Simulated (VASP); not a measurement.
Zr:

```
CELL_PARAMETERS angstrom
3.23200 0.00000 0.00000
-1.61600 2.79899 0.00000
0.00000 0.00000 5.14700
ATOMIC_POSITIONS crystal
Zr 0.33333 0.66667 0.25000
Zr 0.66667 0.33333 0.75000
```

| Quantity | Value |
| --- | --- |
| Program | VASP 6.6.1 |
| Task | relaxation of cell and atoms |
| Functional | PBEsol |
| Potentials or basis | VASP PAW PBE potentials, release 64 (Zr_sv) |
| Cutoff | 500 eV |
| k mesh | 18 × 18 × 10 |
| Occupations | methfessel-paxton, width 0.1 eV |
| Spin | no spin polarisation |

At the start: pressure -3.2 GPa; volume 23.28 Å³/atom.

Where does the relaxation end?

Over 6 steps the energy falls by 8.4 meV/atom and the volume is 22.47 Å³/atom (-3.5 %); space group P6_3/mmc (No. 194, to 0.1 Å) before and after.

Step by step:
```tsv
step	energy change (eV)	largest force (eV/Å)	pressure (GPa)	volume (Å³)
1	0.0000	0.0000	-3.23	46.56
2	-0.0007	0.0000	3.50	43.47
3	-0.0165	0.0000	-0.01	44.97
4	-0.0165	0.0000	0.06	44.94
5	-0.0167	0.0000	0.05	44.94
6	-0.0168	0.0000	0.05	44.93
```

Final structure:
```cif
data_structure
_symmetry_space_group_name_H-M 'P 1'
_symmetry_Int_Tables_number 1
_cell_length_a 3.1870
_cell_length_b 3.1870
_cell_length_c 5.1081
_cell_angle_alpha 90.000
_cell_angle_beta 90.000
_cell_angle_gamma 120.000
_cell_volume 44.93
loop_
_atom_site_label
_atom_site_type_symbol
_atom_site_fract_x
_atom_site_fract_y
_atom_site_fract_z
_atom_site_occupancy
Zr1 Zr 0.33333 0.66667 0.25000 1
Zr2 Zr 0.66667 0.33333 0.75000 1
```

Caveat: the PAW data sets were made with another functional, which shifts forces and pressure a little.

The PBEsol cell relaxation behind this (2 atoms in its input) took 4.7 min on one MPI rank of Intel Xeon 8259CL. Launch command: `mpirun -np 1 vasp_std > vasp.out`. The host was shared, so the time is rough.
